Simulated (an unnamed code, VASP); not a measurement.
# Two plane-wave programs on AgCl

INCAR

```
SYSTEM = AgCl
  PREC = Accurate
  ENCUT = 520
  EDIFF = 1E-6
  ISMEAR = -1
  SIGMA = 0.02
  LREAL = .FALSE.
  LASPH = .TRUE.
  NELM = 80
  ALGO = Normal
  ISIF = 2
  LWAVE = .FALSE.
  LCHARG = .TRUE.
  GGA = PE
  LELF = .TRUE.
  LVHAR = .TRUE.
  NBANDS = 16
```

The input KPOINTS:

```
Automatic mesh
0
G
  8 8 8
  0 0 0
```

File POSCAR:

```
AgCl
1.0
    0.0000000000      2.9932461898      2.9255988259
    2.9932461898      0.0000000000      2.9255988259
    2.9932461898      2.9932461898      0.0000000000
Ag Cl
1 1
Direct
    0.0000000000      0.0000000000      0.0000000000
    0.2500000000      0.2500000000      0.2500000000
```

Input for the unnamed code:

```yaml
crystal:
  lattice:
    - [0.0, 2.9932461898, 2.9255988259]
    - [2.9932461898, 0.0, 2.9255988259]
    - [2.9932461898, 2.9932461898, 0.0]
  atoms:
    - { symbol: Ag, position: [0.0, 0.0, 0.0] }
    - { symbol: Cl, position: [0.25, 0.25, 0.25] }
kpoints:
  mp_grid: { grid: [8, 8, 8] }
  band_path:
    path:
      - [0.0, 0.0, 0.0]
      - [-0.5, -0.5, 0.0]
      - [-0.375, -0.375, 0.25]
      - [-0.375, 0.0, 0.375]
      - [0.0, 0.0, 0.5]
      - [-0.5, -0.25, 0.25]
    npoints: 1
hamiltonian:
  xc: pbe
scf:
  occupations: { method: fermi_dirac, width: 0.02 }
  n_extra_bands: 4
output:
  forces: true
  stress: true
  eigenvalues: true
  write_density: true
  write_potential: true
  elf: true
  volumetric_format: npy
```

Change from the starting cell: uniaxial_z strain -2.3%.

Alike in both runs: task single point; functional PBE; k mesh 8 × 8 × 8; occupations fermi-dirac, width 0.02 eV; no spin polarisation.

|  | VASP | unnamed code |
| --- | --- | --- |
| version | VASP 6.6.1 | unnamed code |
| potentials or method | VASP PAW PBE potentials, release 64 (Ag, Cl) | plane waves, PAW |
| plane-wave cutoff (eV) | 520 | 420 |
| valence electrons in the cell | 18 | 26 |

```tsv
	VASP	unnamed code	unnamed code less VASP
gap on the k mesh at the Fermi level (eV)	1.20	1.21	+0.001
pressure (GPa)	1.9	2.0	+0.11
```

The functional is the same, so the differences come from potentials, cutoffs and numerics. VASP's potentials hold 18 valence electrons a cell and the unnamed code's 26, so a difference there can come from the potentials and not from the codes.

Cost of the runs:

- unnamed code: 0.96 s of wall time on 4 threads (processor not recorded), started by `dft run input.yaml --threads 4 --pin off --max-ram 3686MiB --backend cpu --events-out ev --progress --plain --runs-dir out`.

Each time is that of a single run on a host shared with other jobs, which can slow it. A run may also have computed things that aren't shown. The unnamed code was a development build. These times show the scale of the cost.
